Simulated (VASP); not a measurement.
# Te3Se (Pm-3m) in VASP: further runs

The runs below take Te3Se through single point, relaxation of cell and atoms, with r2SCAN.

Program: VASP 6.6.1. These are calculated values, not measurements. Logs are shortened: lines on timing, memory, paths and dates and some standing lists are left out, and cuts for length are marked.

### 1 The cell of the first run

It takes space group Pm-3m (No. 221, cubic). Conventional cell: a = 4.717 Å, b = 4.717 Å, c = 4.717 Å, α = 90.00°, β = 90.00°, γ = 90.00°. Within 4.4 Å of Te (site symmetry 4/mmm) lie 8 Te at 3.34 Å and 4 Se at 3.34 Å. Within 4.4 Å of Se (site symmetry m-3m) lie 12 Te at 3.34 Å.

### 2 Single point, r2SCAN

POSCAR

```
Te3Se
1.0
    4.7170021543      0.0000000000      0.0000000000
    0.0000000000      4.7170021543      0.0000000000
    0.0000000000      0.0000000000      4.7170021543
Te Se
3 1
Direct
    0.0000000000      0.5000000000      0.5000000000
    0.5000000000      0.0000000000      0.5000000000
    0.5000000000      0.5000000000      0.0000000000
    0.0000000000      0.0000000000      0.0000000000
```

INCAR.step1

```
PREC = Accurate ; ENCUT = 550
ISMEAR = 0 ; SIGMA = 0.1
LREAL = F ; LASPH = T
NELM = 120 ; NBANDS = 20
GGA = PE ; ALGO = Normal
EDIFF = 1E-5 ; LWAVE = T
LCHARG = F ; GGA_COMPAT = F
```

INCAR.step2

```
PREC = Accurate ; ENCUT = 550
EDIFF = 1E-6 ; ISMEAR = 0
SIGMA = 0.1 ; LREAL = F
LASPH = T ; NELM = 120
ALGO = Normal ; ISIF = 2
LWAVE = F ; LCHARG = F
METAGGA = R2SCAN ; LMIXTAU = T
NBANDS = 20 ; ISTART = 1
GGA_COMPAT = F
```

KPOINTS

```
Automatic mesh
0
Gamma
  10 10 10
```

Potentials or basis: VASP PAW PBE potentials, release 64 (Te, Se).

On the command line:

```
cat potpaw_PBE.64/Te/POTCAR potpaw_PBE.64/Se/POTCAR > POTCAR
cp INCAR.step1 INCAR
mpirun -np 1 vasp_std > vasp.out
cp INCAR.step2 INCAR
mpirun -np 1 vasp_std > vasp.out
```

OUTCAR:

```text
PREC = Accurate
   ENCUT = 550
   EDIFF = 1E-6
   ISMEAR = 0
   LREAL = F
   LASPH = T
   NELM = 120
   ISIF = 2
   METAGGA = R2SCAN
   ISTART = 1

 ion  position               nearest neighbor table
   1  0.000  0.500  0.500-   2 3.34   3 3.34   3 3.34   2 3.34   2 3.34   3 3.34   3 3.34   2 3.34

   2  0.500  0.000  0.500-   1 3.34   3 3.34   3 3.34   1 3.34   3 3.34   3 3.34   1 3.34   1 3.34

   3  0.500  0.500  0.000-   1 3.34   2 3.34   1 3.34   2 3.34   2 3.34   2 3.34   1 3.34   1 3.34

   4  0.000  0.000  0.000-

  LATTYP: Found a simple cubic cell.
 ALAT       =     4.7170021543

  Lattice vectors:

 A1 = (   4.7170021543,   0.0000000000,   0.0000000000)
 A2 = (   0.0000000000,   4.7170021543,   0.0000000000)
 A3 = (   0.0000000000,   0.0000000000,   4.7170021543)

Analysis of symmetry for initial positions (statically):
=====================================================================
 Subroutine PRICEL returns:
 Original cell was already a primitive cell.

 Routine SETGRP: Setting up the symmetry group for a
 simple cubic supercell.

 Subroutine GETGRP returns: Found 48 space group operations
 (whereof 48 operations were pure point group operations)
 out of a pool of 48 trial point group operations.

The static configuration has the point symmetry O_h .

Analysis of symmetry for dynamics (positions and initial velocities):
=====================================================================
 Subroutine PRICEL returns:
 Original cell was already a primitive cell.

 Routine SETGRP: Setting up the symmetry group for a
 simple cubic supercell.

 Subroutine GETGRP returns: Found 48 space group operations
 (whereof 48 operations were pure point group operations)
 out of a pool of 48 trial point group operations.

The dynamic configuration has the point symmetry O_h .

 Subroutine INISYM returns: Found 48 space group operations
 (whereof 48 operations are pure point group operations),
 and found     1 'primitive' translations

----------------------------------------------------------------------------------------

                                     Primitive cell

  volume of cell :     104.9538

  direct lattice vectors                    reciprocal lattice vectors
     4.717002154  0.000000000  0.000000000     0.211999055  0.000000000  0.000000000
     0.000000000  4.717002154  0.000000000     0.000000000  0.211999055  0.000000000
     0.000000000  0.000000000  4.717002154     0.000000000  0.000000000  0.211999055

  length of vectors
     4.717002154  4.717002154  4.717002154     0.211999055  0.211999055  0.211999055

  position of ions in fractional coordinates (direct lattice)
     0.000000000  0.500000000  0.500000000
     0.500000000  0.000000000  0.500000000
     0.500000000  0.500000000  0.000000000
     0.000000000  0.000000000  0.000000000

  ion indices of the primitive-cell ions
   primitive index   ion index
                 1           1
                 2           2
                 3           3
                 4           4

----------------------------------------------------------------------------------------

 KPOINTS: Automatic mesh

Automatic generation of k-mesh.
 Grid dimensions read from file:
 generate k-points for:   10   10   10

 Generating k-lattice:

  Cartesian coordinates                     Fractional coordinates (reciprocal lattice)
     0.021199906  0.000000000  0.000000000     0.100000000  0.000000000  0.000000000
     0.000000000  0.021199906  0.000000000     0.000000000  0.100000000  0.000000000
     0.000000000  0.000000000  0.021199906     0.000000000  0.000000000  0.100000000

  Length of vectors
     0.021199906  0.021199906  0.021199906

  Shift w.r.t. Gamma in fractional coordinates (k-lattice)
     0.000000000  0.000000000  0.000000000

 Subroutine IBZKPT returns following result:
 ===========================================

 Found     56 irreducible k-points:

 Following reciprocal coordinates:
            Coordinates               Weight
  0.000000  0.000000  0.000000      1.000000
  0.100000  0.000000  0.000000      6.000000
  0.200000  0.000000  0.000000      6.000000
  0.300000  0.000000  0.000000      6.000000
  0.400000  0.000000  0.000000      6.000000
  0.500000  0.000000  0.000000      3.000000
[... 16 lines left out ...]
  0.200000  0.100000  0.100000     24.000000
  0.300000  0.100000  0.100000     24.000000
 [... further k-points ...]
   k-points           NKPTS =     56   k-points in BZ     NKDIM =     56   number of bands    NBANDS=     20
   number of dos      NEDOS =    301   number of ions     NIONS =      4
   total plane-waves  NPLWV =  46656
   dimension x,y,z NGX =    36 NGY =   36 NGZ =   36
   dimension x,y,z NGXF=    72 NGYF=   72 NGZF=   72
   ions per type =               3   1
   NGX,Y,Z   is equivalent  to a cutoff of  12.69, 12.69, 12.69 a.u.
   NGXF,Y,Z  is equivalent  to a cutoff of  25.38, 25.38, 25.38 a.u.
 SYSTEM =  unknown system
   PREC   = accura    normal or accurate (medium, high low for compatibility)
   ISTART =      1    job   : 0-new  1-cont  2-samecut
   ICHARG =      0    charge: 1-file 2-atom 10-const
   ISPIN  =      1    spin polarized calculation?
   LNONCOLLINEAR =      F non collinear calculations
   LSORBIT =      F    spin-orbit coupling
   LASPH  =      T    aspherical Exc in radial PAW
   ENCUT  =  550.0 eV  40.42 Ry    6.36 a.u.   9.02  9.02  9.02*2*pi/ulx,y,z
   NELM   =    120;   NELMIN=  2; NELMDL=  0     # of ELM steps
   EDIFF  = 0.1E-05   stopping-criterion for ELM
   LREAL  =      F    real-space projection
   EDIFFG = 0.1E-04   stopping-criterion for IOM
   NSW    =      0    number of steps for IOM
   IBRION =     -1    ionic relax: 0-MD 1-quasi-New 2-CG
   NFREE  =      0    steps in history (QN), initial steepest desc. (CG)
   ISIF   =      2    stress and relaxation
   ISYM   =      2    0-nonsym 1-usesym 2-fastsym
   POTIM  = 0.5000    time-step for ionic-motion
   TEBEG  =    0.0;   TEEND  =   0.0 temperature during run
   PSTRESS=    0.0 pullay stress
   NELECT =      24.0000    total number of electrons
   NUPDOWN=      -1.0000    fix difference up-down
   EMIN   =  10.00;   EMAX   =-10.00  energy-range for DOS
   EFERMI =   0.00;   METHOD = LEGACY
   ISMEAR =     0;   SIGMA  =   0.10  broadening in eV -4-tet -1-fermi 0-gaus
   EFERMI_NEDOS =   21; number of points for ismear=-14 and -15
   IALGO  =     38    algorithm
   IMIX   =      4    mixing-type and parameters
     AMIX     =   0.40;   BMIX     =  1.00
     AMIX_MAG =   1.60;   BMIX_MAG =  1.00
  volume/ion in A,a.u.               =      26.24       177.07
  Fermi-wavevector in a.u.,A,eV,Ry     =   1.001104  1.891812 13.635883  1.002209
  Thomas-Fermi vector in A             =   2.133504
   LORBIT       =      0    0 simple, 1 ext, 2 COOP (PROOUT), +10 PAW based schemes
   METAGGA = R2SCAN    functional components
   LHFCALC =     F    Hartree Fock is set to
   AEXX    =    0.0000 exact exchange contribution
   IVDW    =     0    specifies the selected vdW correction
   LEPSILON=     F    determine dielectric tensor
   LRPA    =     F    only Hartree local field effects (RPA)
 non-spin polarized calculation
 Gauss-broadening in eV      SIGMA  =   0.10
  energy-cutoff  :      550.00
  volume of cell :      104.95
 maximum number of plane-waves:      3112
   NGX = 19   NGY = 19   NGZ = 19

 number of electron      23.9999997 magnetization

 Free energy of the ion-electron system (eV)
  ---------------------------------------------------
  ext. energy  EPLUGINS =         0.00000000
  ---------------------------------------------------
  free energy    TOTEN  =       -88.17251063 eV

  energy without entropy =      -88.15940510  energy(sigma->0) =      -88.16595786

 E-fermi :   7.2321     XC(G=0): -10.7156

 val. band max:        7.2026505805   @ k =   0.3000   0.2000   0.0000
 cond. band min:       7.2338003671   @ k =   0.5000   0.5000   0.3000
 fundamental gap:      0.0311497866
 Fermi energy:         7.2321317683

 k-point     1 :       0.0000    0.0000    0.0000
  band No.  band energies     occupation
      1      -7.7566      2.00000
      2      -4.4468      2.00000
      3      -2.7684      2.00000
      4      -2.7684      2.00000
      5       1.6103      2.00000
      6       1.6103      2.00000
[... 12 lines left out ...]
     19      12.2033      0.00000
     20      12.4568      0.00000

 k-point     2 :       0.1000    0.0000    0.0000
  band No.  band energies     occupation
      1      -7.6965      2.00000
      2      -4.4978      2.00000
      3      -2.9572      2.00000
      4      -2.7557      2.00000
      5       1.6801      2.00000
      6       1.6801      2.00000
[... 12 lines left out ...]
     19      12.5177      0.00000
     20      12.5547      0.00000

 k-point     3 :       0.2000    0.0000    0.0000
  band No.  band energies     occupation
      1      -7.5180      2.00000
      2      -4.6974      2.00000
      3      -3.3202      2.00000
      4      -2.7218      2.00000
      5       1.8885      2.00000
      6       1.8885      2.00000
[... 12 lines left out ...]
     19      12.9887      0.00000
     20      13.4769      0.00000

 k-point     4 :       0.3000    0.0000    0.0000
  band No.  band energies     occupation
      1      -7.2279      2.00000
      2      -5.1099      2.00000
      3      -3.5685      2.00000
      4      -2.6787      2.00000
      5       2.2317      2.00000
      6       2.2317      2.00000
[... 12 lines left out ...]
     19      13.9827      0.00000
     20      14.7362      0.00000

 k-point     5 :       0.4000    0.0000    0.0000
  band No.  band energies     occupation
      1      -6.8489      2.00000
      2      -5.6390      2.00000
      3      -3.6665      2.00000
      4      -2.6428      2.00000
      5       2.7009      2.00000
      6       2.7009      2.00000
[... 12 lines left out ...]
     19      14.7311      0.00000
     20      15.1092      0.00000

 k-point     6 :       0.5000    0.0000    0.0000
  band No.  band energies     occupation
      1      -6.5555      2.00000
      2      -5.9952      2.00000
      3      -3.6895      2.00000
      4      -2.6289      2.00000
      5       3.1907      2.00000
      6       3.1907      2.00000
[... 12 lines left out ...]
     19      14.8364      0.00000
     20      14.8588      0.00000

 k-point     7 :       0.1000    0.1000    0.0000
  band No.  band energies     occupation
      1      -7.6368      2.00000
      2      -4.5389      2.00000
      3      -3.0433      2.00000
      4      -2.8428      2.00000
      5       1.7499      2.00000
      6       1.9288      2.00000
[... 12 lines left out ...]
     19      12.6428      0.00000
     20      12.8974      0.00000
[... 277 lines left out ...]
 k-point    20 :       0.5000    0.4000    0.0000
  band No.  band energies     occupation
      1      -6.0245      2.00000
      2      -5.0911      2.00000
      3      -4.4600      2.00000
      4      -4.0921      2.00000
      5       2.9569      2.00000
      6       3.1495      2.00000
[... 12 lines left out ...]
     19      15.8324      0.00000
     20      16.0380      0.00000

 k-point    21 :       0.5000    0.5000    0.0000
  band No.  band energies     occupation
      1      -5.9349      2.00000
      2      -4.6624      2.00000
      3      -4.5758      2.00000
      4      -4.5758      2.00000
      5       3.0579      2.00000
      6       3.4222      2.00000
[... 12 lines left out ...]
     19      15.1408      0.00000
     20      15.2171      0.00000

 k-point    22 :       0.1000    0.1000    0.1000
  band No.  band energies     occupation
      1      -7.5775      2.00000
      2      -4.5731      2.00000
      3      -3.0261      2.00000
      4      -3.0261      2.00000
      5       1.9117      2.00000
      6       2.1048      2.00000
[... 12 lines left out ...]
     19      12.5188      0.00000
     20      13.3579      0.00000

 k-point    23 :       0.2000    0.1000    0.1000
  band No.  band energies     occupation
      1      -7.4014      2.00000
      2      -4.7190      2.00000
      3      -3.4009      2.00000
      4      -2.9800      2.00000
      5       2.0796      2.00000
      6       2.2519      2.00000
[... 12 lines left out ...]
     19      13.0119      0.00000
     20      13.7227      0.00000

 k-point    24 :       0.3000    0.1000    0.1000
  band No.  band energies     occupation
      1      -7.1164      2.00000
      2      -5.0637      2.00000
      3      -3.6785      2.00000
      4      -2.9209      2.00000
      5       2.2991      2.00000
      6       2.4791      2.00000
[... 12 lines left out ...]
     19      14.0655      0.00000
     20      14.1291      0.00000

 [... further k-points ...]

------------------------ aborting loop because EDIFF is reached ----------------------------------------

  FORCE on cell =-STRESS in cart. coord.  units (eV):
  Direction    XX          YY          ZZ          XY          YZ          ZX
  --------------------------------------------------------------------------------------
  -------------------------------------------------------------------------------------
  Total       -0.0732686     -0.0732686     -0.0732686      0.0000000      0.0000000     -0.0000000
  in kB       -1.1184858     -1.1184858     -1.1184858      0.0000000      0.0000000     -0.0000000
  external PRESSURE =      -1.1184858 kB  Pullay stress =       0.0000000 kB

 VOLUME and BASIS-vectors are now :
 -----------------------------------------------------------------------------
  energy-cutoff  :      550.00
  volume of cell :      104.95
      direct lattice vectors                 reciprocal lattice vectors
     4.717002154  0.000000000  0.000000000     0.211999055  0.000000000  0.000000000
     0.000000000  4.717002154  0.000000000     0.000000000  0.211999055  0.000000000
     0.000000000  0.000000000  4.717002154     0.000000000  0.000000000  0.211999055

 POSITION                                       TOTAL-FORCE (eV/Angst)
 -----------------------------------------------------------------------------------
      0.00000      2.35850      2.35850         0.000000      0.000000      0.000000
      2.35850      0.00000      2.35850         0.000000      0.000000      0.000000
      2.35850      2.35850      0.00000         0.000000      0.000000      0.000000
      0.00000      0.00000      0.00000         0.000000      0.000000      0.000000
 -----------------------------------------------------------------------------------
    total drift:                               -0.000000      0.000000      0.000000

  FREE ENERGIE OF THE ION-ELECTRON SYSTEM (eV)
  ---------------------------------------------------
  free  energy   TOTEN  =       -88.1725106284 eV

  energy  without entropy=      -88.1594050968  energy(sigma->0) =      -88.16595786
```

It took 4.9 min on 1 thread of Oxide Virtual Turin-like, shared host; peak memory 0.26 GiB.

What came out:

| Item | Value |
| --- | --- |
| Free energy | -88.1725 eV |
| Pressure | -0.1 GPa |
| Band gap on the k mesh | zero (bands 12 and 13 overlap by 2.78 eV) |

Caveat: the PAW data sets were made with another functional, which shifts forces and pressure a little; spin-orbit coupling is left out, which moves the levels of the heavy elements.

(Part 1 of 2 ends here.)

The gap in the log of VASP goes by the Fermi energy; the results here count the filled bands.